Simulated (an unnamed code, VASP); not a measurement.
## Ge in VASP and in the unnamed code

Contents of INCAR:

```
SYSTEM = Ge
PREC = Accurate
ENCUT = 520
EDIFF = 1E-6
ISMEAR = 0
SIGMA = 0.15
LREAL = .False.
LASPH = .True.
NELM = 80
ALGO = Normal
ISIF = 2
LWAVE = .False.
LCHARG = .False.
GGA = PS
NBANDS = 36
```

File KPOINTS:

```
regular mesh
0
Gamma
  12 12 8
  0 0 0
```

Contents of POSCAR:

```
Ge
1.0
    3.9969678642      0.0000000000      0.0000000000
   -1.9984839321      3.4614757085      0.0000000000
    0.0000000000      0.0000000000      6.5963651330
Ge
4
Direct
    0.6666666667      0.3333333333      0.0685968056
    0.3333333333      0.6666666667      0.5572269074
    0.6666666667      0.3333333333      0.4427730926
    0.3333333333      0.6666666667      0.9314031944
```

Input for the unnamed code:

```yaml
crystal:
  lattice:
    - [3.9969678642, 0.0, 0.0]
    - [-1.9984839321, 3.4614757085, 0.0]
    - [0.0, 0.0, 6.596365133]
  atoms:
    - { symbol: Ge, position: [0.6666666667, 0.3333333333, 0.0685968056] }
    - { symbol: Ge, position: [0.3333333333, 0.6666666667, 0.5572269074] }
    - { symbol: Ge, position: [0.6666666667, 0.3333333333, 0.4427730926] }
    - { symbol: Ge, position: [0.3333333333, 0.6666666667, 0.9314031944] }
basis:
  ecutwfc: 420
kpoints:
  mp_grid: { grid: [12, 12, 8] }
hamiltonian:
  xc: pbesol
scf:
  occupations: { method: gaussian, width: 0.15 }
output:
  forces: true
  stress: true
  eigenvalues: true
  write_density: true
  write_potential: true
  elf: true
  volumetric_format: npy
```

Change from the starting cell: mode 6 (211.4 1/cm) frozen in, largest displacement +0.037 Å.

Alike in both runs: task single point; functional PBEsol; k mesh 12 × 12 × 8; occupations gaussian, width 0.15 eV; no spin polarisation.

```csv
,VASP,unnamed code
version,VASP 6.6.1,unnamed code
potentials or method,"VASP PAW PBE potentials, release 64 (Ge_d)","scalar-relativistic, plane waves, PAW"
plane-wave cutoff (eV),520,420
valence electrons in the cell,56,56
```

The unnamed code gave:

| Item | Value |
| --- | --- |
| gap on the k mesh at the Fermi level (eV) | none |
| pressure (GPa) | 0.0 |
| traceless stress, the component that is largest in VASP (GPa) | -0.14 |
| rms of the force components (eV/Å) | 0.256 |

Problem. Estimate VASP's values.

Solution. gap on the k mesh at the Fermi level (eV): none; pressure (GPa): -0.1; traceless stress, the component that is largest in VASP (GPa): -0.13; rms of the force components (eV/Å): 0.257.

VASP's potentials were made for PBE, not for PBEsol. Atom by atom the forces differ by 0.001 eV/Å (rms over components). A gap of «none» marks a metal or a gap that the smearing closes. The functional is the same, so the differences come from potentials, cutoffs and numerics.

Run times:

|  | VASP | unnamed code |
| --- | --- | --- |
| wall time | not given | 11 s |
| run on | 1 core | 2 threads |
| processor | AMD EPYC 7R13 (Zen 3) | AMD EPYC 7R43 (Zen 3) |
| launch command | `mpirun -np 1 vasp_std > vasp.out` | `dft run input.yaml --threads 2 --pin off --max-ram 5120MiB --backend cpu --events-out ev --progress --plain --runs-dir out` |

Each time is that of a single run on a shared host, so it is rough. A run may also have computed things that aren't shown. The unnamed code was a development build. These times show the scale of the cost.
